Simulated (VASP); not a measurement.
# In6As (R-3) in VASP: further runs

In6As is run at these levels: PBE; tasks: relaxation of cell and atoms, single point.

Program: VASP 6.6.1. These are calculated values, not measurements. Logs are shortened: lines on timing, memory, paths and dates and some standing lists are left out, and cuts for length are marked.

## Step 1: The cell of the first run

Symmetry: R-3, No. 148, trigonal system. The conventional cell has a = 6.230 Å, b = 6.230 Å, c = 16.995 Å, α = 90.00°, β = 90.00°, γ = 120.00°. Within 3.0 Å of In (site symmetry 1) lie 1 As at 2.25 Å. Within 3.0 Å of As (site symmetry -3) lie 6 In at 2.25 Å.

The cell was generated, and may not be a known phase.

## Step 2: Relaxation of cell and atoms, PBE

INCAR

```
SYSTEM = In6As
PREC     = Accurate       ! precision mode
ENCUT    = 510            ! plane-wave cutoff, eV
EDIFF    = 1E-7           ! SCF threshold, eV
ISMEAR   = 0              ! smearing method
SIGMA    = 0.2            ! smearing width, eV
LREAL    = .False.        ! projectors in reciprocal space
LASPH    = .True.         ! aspherical terms in the spheres
NELM     = 120            ! most SCF steps
ALGO     = Normal         ! electronic algorithm
ISIF     = 3              ! what is computed and relaxed
LWAVE    = .False.        ! write WAVECAR
LCHARG   = .False.        ! write CHGCAR
GGA      = PE             ! functional
IBRION   = 2              ! ionic algorithm
NSW      = 36             ! ionic steps
EDIFFG   = -0.08          ! ionic threshold
GGA_COMPAT= .False.      
NELMIN   = 4
```

KPOINTS

```
Automatic mesh
0
Gamma
  3 3 3
  0 0 0
```

POSCAR

```
In6As
1.0
    3.1148965000      1.7983863300      5.6650143900
   -3.1148965000      1.7983863300      5.6650143900
    0.0000000000     -3.5967726700      5.6650143900
In As
6 1
Direct
    0.3685987300      0.0818433000      0.7790041600
    0.0818433000      0.7790041600      0.3685987300
    0.2209958400      0.6314012700      0.9181567000
    0.9181567000      0.2209958400      0.6314012700
    0.6314012700      0.9181567000      0.2209958400
    0.7790041600      0.3685987300      0.0818433000
    0.0000000000      0.0000000000      0.0000000000
```

Potentials or basis: VASP PAW PBE potentials, release 64 (In_d, As_d).

Started as:

```
cat potpaw_PBE.64/In_d/POTCAR potpaw_PBE.64/As_d/POTCAR > POTCAR
mpirun -np 1 vasp_std > vasp.out
```

OUTCAR:

```text
SYSTEM = In6As
   PREC = Accurate
   ENCUT = 510
   EDIFF = 1E-7
   ISMEAR = 0
   LREAL = .False.
   LASPH = .True.
   NELM = 120
   ISIF = 3
   GGA = PE
   IBRION = 2
   NSW = 36
   EDIFFG = -0.08
   NELMIN = 4

 ion  position               nearest neighbor table
   1  0.369  0.082  0.779-   7 2.25   6 3.18   2 3.18   3 3.18   4 3.18   5 3.63   5 3.65   4 3.76
                             3 3.76   2 3.78   6 3.78   6 3.86   2 3.86
   2  0.082  0.779  0.369-   7 2.25   6 3.18   1 3.18   5 3.18   3 3.18   4 3.63   4 3.65   5 3.76
                             3 3.76   6 3.78   1 3.78   1 3.86   6 3.86
   3  0.221  0.631  0.918-   7 2.25   4 3.18   5 3.18   1 3.18   2 3.18   6 3.63   6 3.65   1 3.76
                             2 3.76   4 3.78   5 3.78   5 3.86   4 3.86
   4  0.918  0.221  0.631-   7 2.25   3 3.18   5 3.18   1 3.18   6 3.18   2 3.63   2 3.65   1 3.76
                             6 3.76   3 3.78   5 3.78   5 3.86   3 3.86
   5  0.631  0.918  0.221-   7 2.25   3 3.18   4 3.18   6 3.18   2 3.18   1 3.63   1 3.65   2 3.76
                             6 3.76   4 3.78   3 3.78   3 3.86   4 3.86
   6  0.779  0.369  0.082-   7 2.25   2 3.18   1 3.18   5 3.18   4 3.18   3 3.63   3 3.65   5 3.76
                             4 3.76   2 3.78   1 3.78   1 3.86   2 3.86
   7  0.000  0.000  0.000-   1 2.25   5 2.25   3 2.25   6 2.25   2 2.25   4 2.25

  LATTYP: Found a trigonal (rhomboedric) cell.
 ALAT       =     6.7103771605
 COS(alpha) =     0.5690534821

  Lattice vectors:

 A1 = (   3.1148965000,   1.7983863300,   5.6650143900)
 A2 = (  -3.1148965000,   1.7983863300,   5.6650143900)
 A3 = (   0.0000000000,  -3.5967726700,   5.6650143900)

Analysis of symmetry for initial positions (statically):
=====================================================================
 Subroutine PRICEL returns:
 Original cell was already a primitive cell.

 Routine SETGRP: Setting up the symmetry group for a
 trigonal (rhombohedral) supercell.

 Subroutine GETGRP returns: Found  6 space group operations
 (whereof  6 operations were pure point group operations)
 out of a pool of 12 trial point group operations.

The static configuration has the point symmetry S_6 .

Analysis of symmetry for dynamics (positions and initial velocities):
=====================================================================
 Subroutine PRICEL returns:
 Original cell was already a primitive cell.

 Routine SETGRP: Setting up the symmetry group for a
 trigonal (rhombohedral) supercell.

 Subroutine GETGRP returns: Found  6 space group operations
 (whereof  6 operations were pure point group operations)
 out of a pool of 12 trial point group operations.

The dynamic configuration has the point symmetry S_6 .

 Subroutine INISYM returns: Found  6 space group operations
 (whereof  6 operations are pure point group operations),
 and found     1 'primitive' translations

----------------------------------------------------------------------------------------

                                     Primitive cell

  volume of cell :     190.4052

  direct lattice vectors                    reciprocal lattice vectors
     3.114896500  1.798386330  5.665014390     0.160518977  0.092675675  0.058840686
    -3.114896500  1.798386330  5.665014390    -0.160518977  0.092675675  0.058840686
     0.000000000 -3.596772670  5.665014390     0.000000000 -0.185351349  0.058840686

  length of vectors
     6.710377161  6.710377161  6.710377164     0.194466833  0.194466833  0.194466833

  position of ions in fractional coordinates (direct lattice)
     0.368598730  0.081843300  0.779004160
     0.081843300  0.779004160  0.368598730
     0.220995840  0.631401270  0.918156700
     0.918156700  0.220995840  0.631401270
     0.631401270  0.918156700  0.220995840
     0.779004160  0.368598730  0.081843300
     0.000000000  0.000000000  0.000000000

  ion indices of the primitive-cell ions
   primitive index   ion index
                 1           1
                 2           2
                 3           3
                 4           4
                 5           5
                 6           6
                 7           7

----------------------------------------------------------------------------------------

 KPOINTS: Automatic mesh

Automatic generation of k-mesh.
 Grid dimensions read from file:
 generate k-points for:    3    3    3

 Generating k-lattice:

  Cartesian coordinates                     Fractional coordinates (reciprocal lattice)
     0.053506326  0.030891892  0.019613562     0.333333333  0.000000000  0.000000000
    -0.053506326  0.030891892  0.019613562     0.000000000  0.333333333  0.000000000
     0.000000000 -0.061783783  0.019613562     0.000000000  0.000000000  0.333333333

  Length of vectors
     0.064822278  0.064822278  0.064822278

  Shift w.r.t. Gamma in fractional coordinates (k-lattice)
     0.000000000  0.000000000  0.000000000

 Subroutine IBZKPT returns following result:
 ===========================================

 Found      6 irreducible k-points:

 Following reciprocal coordinates:
            Coordinates               Weight
  0.000000  0.000000  0.000000      1.000000
  0.333333 -0.000000 -0.000000      6.000000
  0.333333  0.333333 -0.000000      6.000000
 -0.333333  0.333333  0.000000      6.000000
  0.333333  0.333333  0.333333      2.000000
 -0.333333  0.333333  0.333333      6.000000
   k-points           NKPTS =      6   k-points in BZ     NKDIM =      6   number of bands    NBANDS=     55
   number of dos      NEDOS =    301   number of ions     NIONS =      7
   total plane-waves  NPLWV = 125000
   dimension x,y,z NGX =    50 NGY =   50 NGZ =   50
   dimension x,y,z NGXF=   100 NGYF=  100 NGZF=  100
   ions per type =               6   1
   NGX,Y,Z   is equivalent  to a cutoff of  12.39, 12.39, 12.39 a.u.
   NGXF,Y,Z  is equivalent  to a cutoff of  24.77, 24.77, 24.77 a.u.
 SYSTEM =  In6As
   PREC   = accura    normal or accurate (medium, high low for compatibility)
   ISTART =      0    job   : 0-new  1-cont  2-samecut
   ICHARG =      2    charge: 1-file 2-atom 10-const
   ISPIN  =      1    spin polarized calculation?
   LNONCOLLINEAR =      F non collinear calculations
   LSORBIT =      F    spin-orbit coupling
   LASPH  =      T    aspherical Exc in radial PAW
   ENCUT  =  510.0 eV  37.48 Ry    6.12 a.u.  12.36 12.36 12.36*2*pi/ulx,y,z
   NELM   =    120;   NELMIN=  4; NELMDL= -5     # of ELM steps
   EDIFF  = 0.1E-06   stopping-criterion for ELM
   LREAL  =      F    real-space projection
   EDIFFG = -.8E-01   stopping-criterion for IOM
   NSW    =     36    number of steps for IOM
   IBRION =      2    ionic relax: 0-MD 1-quasi-New 2-CG
   NFREE  =      1    steps in history (QN), initial steepest desc. (CG)
   ISIF   =      3    stress and relaxation
   ISYM   =      2    0-nonsym 1-usesym 2-fastsym
   POTIM  = 0.5000    time-step for ionic-motion
   TEBEG  =    0.0;   TEEND  =   0.0 temperature during run
   PSTRESS=    0.0 pullay stress
   NELECT =      93.0000    total number of electrons
   NUPDOWN=      -1.0000    fix difference up-down
   EMIN   =  10.00;   EMAX   =-10.00  energy-range for DOS
   EFERMI =   0.00;   METHOD = LEGACY
   ISMEAR =     0;   SIGMA  =   0.20  broadening in eV -4-tet -1-fermi 0-gaus
   EFERMI_NEDOS =   21; number of points for ismear=-14 and -15
   IALGO  =     38    algorithm
   IMIX   =      4    mixing-type and parameters
     AMIX     =   0.40;   BMIX     =  1.00
     AMIX_MAG =   1.60;   BMIX_MAG =  1.00
  volume/ion in A,a.u.               =      27.20       183.56
  Fermi-wavevector in a.u.,A,eV,Ry     =   1.289267  2.436361 22.615730  1.662209
  Thomas-Fermi vector in A             =   2.421170
   LORBIT       =      0    0 simple, 1 ext, 2 COOP (PROOUT), +10 PAW based schemes
   GGA     = PE    functional components
   LHFCALC =     F    Hartree Fock is set to
   AEXX    =    0.0000 exact exchange contribution
   IVDW    =     0    specifies the selected vdW correction
   LEPSILON=     F    determine dielectric tensor
   LRPA    =     F    only Hartree local field effects (RPA)
 conjugate gradient relaxation of ions
 non-spin polarized calculation
 Gauss-broadening in eV      SIGMA  =   0.20
  energy-cutoff  :      510.00
  volume of cell :      190.41
 maximum number of plane-waves:      5019
 NGX is ok and might be reduce to    50

--------------------------------------- Ionic step        1  -------------------------------------------

 number of electron      92.9999994 magnetization

 Free energy of the ion-electron system (eV)
  ---------------------------------------------------
  ext. energy  EPLUGINS =         0.00000000
  ---------------------------------------------------
  free energy    TOTEN  =       -10.41396013 eV

  energy without entropy =      -10.37546040  energy(sigma->0) =      -10.39471026

------------------------ aborting loop because EDIFF is reached ----------------------------------------

  FORCE on cell =-STRESS in cart. coord.  units (eV):
  Direction    XX          YY          ZZ          XY          YZ          ZX
  --------------------------------------------------------------------------------------
  -------------------------------------------------------------------------------------
  Total       28.4597105     28.4597105     30.7618611      0.0000003     -0.0000000      0.0000000
  in kB      239.4761011    239.4761012    258.8476981      0.0000029     -0.0000002      0.0000000
  external PRESSURE =     245.9333002 kB  Pullay stress =       0.0000000 kB
[... 104 lines left out ...]
  FREE ENERGIE OF THE ION-ELECTRON SYSTEM (eV)
  ---------------------------------------------------
  free  energy   TOTEN  =       -18.3738306032 eV

  energy  without entropy=      -18.3362658589  energy(sigma->0) =      -18.35504823

 E-fermi :   4.1306     XC(G=0):  -8.6858

 val. band max:        4.0368631931   @ k =   0.3333   0.3333  -0.0000
 cond. band min:       4.3644067756   @ k =   0.0000   0.0000   0.0000
 fundamental gap:      0.3275435825
 Fermi energy:         4.1306131293

 k-point     1 :       0.0000    0.0000    0.0000
  band No.  band energies     occupation
      1     -31.6369      2.00000
      2     -31.6369      2.00000
      3     -31.6269      2.00000
      4     -31.6211      2.00000
      5     -31.6211      2.00000
      6     -10.7260      2.00000
[... 337 lines left out ...]
     54       6.8930      0.00000
     55       7.1809      0.00000

 E-fermi :   6.7626     XC(G=0): -10.1255

 val. band max:        6.7367707701   @ k =   0.3333  -0.0000  -0.0000
 cond. band min:       6.9672367419   @ k =  -0.3333   0.3333   0.0000
 fundamental gap:      0.2304659719
 Fermi energy:         6.7626225828

 k-point     1 :       0.0000    0.0000    0.0000
  band No.  band energies     occupation
      1     -29.0816      2.00000
      2     -29.0816      2.00000
      3     -29.0613      2.00000
      4     -29.0613      2.00000
      5     -29.0494      2.00000
      6      -8.0388      2.00000
[... 337 lines left out ...]
     54      10.3067      0.00000
     55      10.5338      0.00000

[... ionic steps 4 to 17 ...]

--------------------------------------- Ionic step       18  -------------------------------------------

 number of electron      93.0000001 magnetization

------------------------ aborting loop because EDIFF is reached ----------------------------------------
[... 77 lines left out ...]
--------------------------------------- Ionic step       20  -------------------------------------------

 number of electron      93.0000011 magnetization

 Free energy of the ion-electron system (eV)
  ---------------------------------------------------
  ext. energy  EPLUGINS =         0.00000000
  ---------------------------------------------------
  free energy    TOTEN  =       -20.17464901 eV

  energy without entropy =      -20.14420084  energy(sigma->0) =      -20.15942492

 E-fermi :   6.3948     XC(G=0):  -9.8962

 val. band max:        6.1154888399   @ k =   0.3333  -0.0000  -0.0000
 cond. band min:       6.5040758269   @ k =   0.3333   0.3333  -0.0000
 fundamental gap:      0.3885869871
 Fermi energy:         6.3948309648

 k-point     1 :       0.0000    0.0000    0.0000
  band No.  band energies     occupation
      1     -29.3887      2.00000
      2     -29.3887      2.00000
      3     -29.3666      2.00000
      4     -29.3666      2.00000
      5     -29.3552      2.00000
      6      -8.5171      2.00000
[... 371 lines left out ...]
  FREE ENERGIE OF THE ION-ELECTRON SYSTEM (eV)
  ---------------------------------------------------
  free  energy   TOTEN  =       -20.1746490076 eV

  energy  without entropy=      -20.1442008379  energy(sigma->0) =      -20.15942492

 reached required accuracy - stopping structural energy minimisation
```

It took 17 min on 1 thread of Intel Xeon 6975P-C (Granite Rapids), shared host; peak memory 0.39 GiB.

Results:

```
Free energy                           : -20.1746 eV
Relaxed volume                        : 27.59 Å³/atom
Relaxed cell                          : a = 6.822 Å, b = 6.822 Å, c = 6.822 Å, α = 54.02°, β = 54.02°, γ = 54.02°
Space group after relaxing (to 0.1 Å) : R-3 (No. 148)
Energy gained by relaxing             : 1394.4 meV/atom
Ionic steps                           : 20
Pressure after relaxing               : -0.3 GPa
Largest force after relaxing          : 0.073 eV/Å
Band gap on the k mesh                : zero (an odd number of electrons rules out a gap without spin polarisation)
```

Forces in eV/Å, atoms in the order of the input:
```
In  -0.017  0.044  0.057
In   0.046 -0.007  0.057
In   0.029  0.036 -0.057
In  -0.046  0.007 -0.057
In   0.017 -0.044 -0.057
In  -0.029 -0.036  0.057
As   0.000  0.000  0.000
```

Stress tensor (GPa, compression positive):
```
-0.44  0.00  0.00
 0.00 -0.44  0.00
 0.00  0.00 -0.09
```

The path:
| step | energy change (eV) | largest force (eV/Å) | pressure (GPa) | volume (Å³) |
| --- | --- | --- | --- | --- |
| 1 | 0.0000 | 7.6423 | 24.59 | 190.41 |
| 2 | -6.5301 | 0.3571 | -4.47 | 330.18 |
| 3 | -7.9599 | 0.6585 | -1.79 | 264.16 |
| 4 | -7.9606 | 0.7065 | -1.63 | 262.52 |
| 5 | -7.9585 | 0.7553 | -1.47 | 260.93 |
| 6 | -8.2125 | 0.7802 | -1.32 | 249.77 |
| 7 | -8.8770 | 0.8529 | -0.24 | 218.20 |
| 8 | -8.7769 | 0.8199 | 9.38 | 163.27 |
| 9 | -9.1350 | 0.9162 | 2.15 | 194.31 |
| 10 | -9.1491 | 0.8992 | 3.98 | 182.94 |
| 11 | -9.2941 | 0.7128 | 3.56 | 181.85 |
| 12 | -9.4949 | 0.4530 | 2.99 | 178.60 |
| 13 | -9.5909 | 0.3743 | 1.58 | 184.09 |
| 14 | -9.6481 | 0.2561 | -0.61 | 195.57 |
| 15 | -9.6498 | 0.2697 | -0.34 | 193.94 |
| 16 | -9.6635 | 0.2529 | -0.30 | 193.50 |
| 17 | -9.6983 | 0.2041 | -0.12 | 192.19 |
| 18 | -9.7327 | 0.1607 | 0.38 | 189.60 |
| 19 | -9.7514 | 0.1132 | 0.06 | 191.08 |
| 20 | -9.7607 | 0.0734 | -0.32 | 193.14 |

Final structure:
```
In As
1.0
     3.09823    1.78876    5.80839
    -3.09823    1.78876    5.80839
     0.00000   -3.57753    5.80839
In As
6 1
Cartesian
  1.2382 -1.4638 7.3003
  -1.8867 -0.3404 7.3003
  -0.6485 -1.8042 10.1249
  1.8867 0.3404 10.1249
  -1.2382 1.4638 10.1249
  0.6485 1.8042 7.3003
  0.0000 0.0000 0.0000
```

Levels at points of the mesh, in eV from the Fermi level:
```tsv
k point	band 44	band 45	band 46	band 47	band 48	band 49
(0.00, 0.00, 0.00)	-2.29	-2.21	-2.21	-1.35	-1.23	-1.04
```

Caveat: the k points lie up to 0.41 Å⁻¹ apart in the final cell, too coarse for converged energies and pressures of a metal; spin-orbit coupling is left out, which moves the levels of the heavy elements; the relaxation stopped at a loose force limit of 0.08 eV/Å, so its end isn't a converged minimum.

(Continued in part 2 of 3.)

The gap in the log of VASP goes by the Fermi energy; the results here count the filled bands.